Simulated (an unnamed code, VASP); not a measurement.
**One calculation of Pt, two programs**

```
Pt
1.0
     0.00000    1.94743    1.94743
     1.94743    0.00000    1.94743
     1.94743    1.94743    0.00000
Pt
1
Direct
  0.00000 0.00000 0.00000
```

Alike in both runs: task single point; functional LDA; k mesh 14 × 14 × 14; no spin polarisation.

|  | VASP | unnamed code |
| --- | --- | --- |
| version | VASP 6.6.1 | unnamed code |
| potentials or method | VASP PAW LDA potentials, release 64 (Pt), cutoff 520 eV | plane waves (420 eV) with PAW, scalar-relativistic |
| occupations | methfessel-paxton of order 1, width 1 eV | cold, width 1 eV |
| valence electrons in the cell | 10 | 18 |

```csv
,VASP,unnamed code,unnamed code less VASP
pressure (GPa),1.1,-1.1,-2.18
```

LDA's correlation is that of Perdew and Zunger in VASP and of Perdew and Wang (1992) in the unnamed code. VASP's potentials hold 10 valence electrons a cell and the unnamed code's 18, so a difference there can come from the potentials and not from the codes.

Neither program's run includes spin-orbit coupling.

Run times:

|  | VASP | unnamed code |
| --- | --- | --- |
| wall time | not given | 0.6 s |
| run on | 1 core | 2 threads |
| processor | Intel Xeon 6975P-C (Granite Rapids) | Arm Neoverse V2 |
| launch command | `mpirun -np 1 vasp_std > vasp.out` | `dft run input.yaml --threads 2 --pin off --max-ram 5120MiB --backend cpu --events-out ev --progress --plain --runs-dir out` |

Each time is that of a single run on a host shared with other jobs, which can slow it. A time includes anything else that the run computed. The unnamed code was a development build.
